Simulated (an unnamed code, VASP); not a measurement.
## NbH2: VASP beside the unnamed code

```xyz
3
Lattice="0.0000 2.2846 2.2846 2.2846 0.0000 2.2846 2.2846 2.2846 0.0000" Properties=species:S:1:pos:R:3 pbc="T T T"
Nb    0.1428   -0.1428   -0.1428
H     0.9995    1.2851    1.2851
H     3.4268    3.4268    3.4268
```

Alike in both runs: task single point; functional r2SCAN; k mesh 10 × 10 × 10; occupations fermi-dirac, width 0.05 eV; no spin polarisation.

|  | VASP | unnamed code |
| --- | --- | --- |
| version | VASP 6.6.1 | unnamed code |
| potentials or method | VASP PAW PBE potentials, release 64 (Nb_sv, H) | PAW with other files of the unnamed code's library (level accurate), scalar-relativistic |
| plane-wave cutoff (eV) | 520 | 1000 |
| valence electrons in the cell | 15 | 15 |

```csv
,VASP,unnamed code,unnamed code less VASP
pressure (GPa),13.8,14.1,+0.32
"traceless stress, the component that is largest in VASP (GPa)",-16.91,-16.86,+0.050
rms of the force components (eV/Å),3.541,3.535,-0.0066
```

VASP's potentials were made for PBE, not for r2SCAN. Atom by atom the forces differ by 0.007 eV/Å (rms over components). The unnamed code's warnings: accurate level unavailable.

Run times:

- unnamed code: 16 s of wall time on 1 thread of an Intel Xeon Platinum 8488C (Sapphire Rapids), started by `dft run input.yaml --threads 1 --pin off --max-ram 3072MiB --backend cpu --events-out ev --progress --plain --runs-dir out`.

Each run was timed once on a shared host, so it is rough. A run may also have computed things that aren't shown. The unnamed code was a development build. These times show the scale of the cost.
